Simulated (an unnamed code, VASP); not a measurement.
Two plane-wave programs on MoS2

```
S Mo
1.0
     3.14312    0.00000    0.00000
     0.00000    6.54009    0.00000
     0.00000    0.00000   27.21102
S Mo
10 5
Direct
  0.50000 0.99063 0.25210
  0.00000 0.62734 0.33836
  0.00000 0.09490 0.37159
  0.50000 0.51245 0.43622
  0.50000 0.96984 0.46876
  0.00000 0.39452 0.53186
  0.00000 0.85117 0.56482
  0.50000 0.26602 0.62757
  0.50000 0.73272 0.66268
  0.00000 0.25249 0.74880
  0.50000 0.89660 0.32623
  0.00000 0.78001 0.42095
  0.50000 0.66248 0.51635
  0.00000 0.54486 0.61224
  0.50000 0.41919 0.70157
```

Alike in both runs: functional PBEsol; k mesh 8 × 4 × 1; occupations gaussian, width 0.05 eV; no spin polarisation.

The unnamed code relaxed the structure, and its values are those at the end. VASP's run is a single point on that final structure, the one shown.

|  | VASP | unnamed code |
| --- | --- | --- |
| version | VASP 6.6.1 | unnamed code |
| potentials or method | VASP PAW PBE potentials, release 64 (S, Mo_sv) | scalar-relativistic, plane waves, PAW |
| plane-wave cutoff (eV) | 520 | 420 |
| valence electrons in the cell | 130 | 130 |

|  | VASP | unnamed code | unnamed code less VASP |
| --- | --- | --- | --- |
| gap on the k mesh at the Fermi level (eV) | none | none | - |
| rms of the force components (eV/Å) | 0.008 | 0.005 | -0.0022 |

VASP's potentials were made for PBE, not for PBEsol. A gap of «none» marks a metal or a gap that the smearing closes. The unnamed code's warnings: xc potential rough in thin density.

Time and hardware:

|  | unnamed code | VASP |
| --- | --- | --- |
| wall time | 10 min | not given |
| run on | 2 threads | 1 core |
| processor | Arm Neoverse V2 | Intel Xeon 6975P-C (Granite Rapids) |
| launch command | `dft run input.yaml --threads 2 --pin off --max-ram 5120MiB --backend cpu --events-out ev --progress --plain --runs-dir out` | `mpirun -np 1 vasp_std > vasp.out` |

Each run was timed once on a shared host, so it is rough. The unnamed code's time covers its whole relaxation, of 12 steps. The unnamed code was a development build.
